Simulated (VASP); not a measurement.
# GeSb2Te4: single point with PBE

GeSb2Te4:

```
CELL_PARAMETERS angstrom
6.47084 0.00000 0.00000
-3.23542 5.60391 0.00000
0.00000 0.00000 5.55879
ATOMIC_POSITIONS crystal
Ge 0.00000 0.00000 0.50000
Sb 0.33333 0.66667 0.02798
Sb 0.66667 0.33333 0.97202
Te 0.57715 0.00000 0.50000
Te 0.00000 0.57715 0.50000
Te 0.42285 0.42285 0.50000
Te 0.00000 0.00000 0.00000
```

The cell was generated, and may not be a known phase.

```
Program                : VASP 6.6.1
Task                   : single point
Functional             : PBE
Potentials or basis    : VASP PAW PBE potentials, release 64 (Ge_d, Sb, Te)
Cutoff                 : 500 eV
k mesh                 : 3 × 3 × 3
Occupations            : gaussian, width 0.2 eV
Spin                   : no spin polarisation
Dipole correction      : no
Further INCAR settings : ALGO = Normal; EDIFF = 1e-06; NBANDS = 33
```

* Pressure: 0.2 GPa
* Largest force: 0.008 eV/Å
* Band gap on the k mesh: zero (bands 24 and 25 overlap by 1.32 eV)

Forces on the atoms (eV/Å):
```
Ge   0.000  0.000  0.000
Sb   0.000  0.000 -0.003
Sb   0.000  0.000  0.003
Te  -0.008  0.000  0.000
Te   0.004 -0.007  0.000
Te   0.004  0.007  0.000
Te   0.000  0.000  0.000
```

Stress tensor (GPa, compression positive):
```
 0.53  0.00  0.00
 0.00  0.53  0.00
 0.00  0.00 -0.32
```

Levels at points of the mesh, in eV from the Fermi level:
| k point | band 20 | band 21 | band 22 | band 23 | band 24 | band 25 | band 26 | band 27 | band 28 | band 29 |
| --- | --- | --- | --- | --- | --- | --- | --- | --- | --- | --- |
| (0.00, 0.00, 0.00) | -1.95 | -1.95 | -1.49 | -1.49 | -1.26 | 0.40 | 0.40 | 1.09 | 2.56 | 2.56 |

Wall time 74 s on 1 thread of Intel Xeon 8481C (shared host), peak memory 0.31 GiB.

Caveat: the k points lie up to 0.38 Å⁻¹ apart, too coarse for converged energies and pressures of a metal; spin-orbit coupling is left out, which moves the levels of the heavy elements.
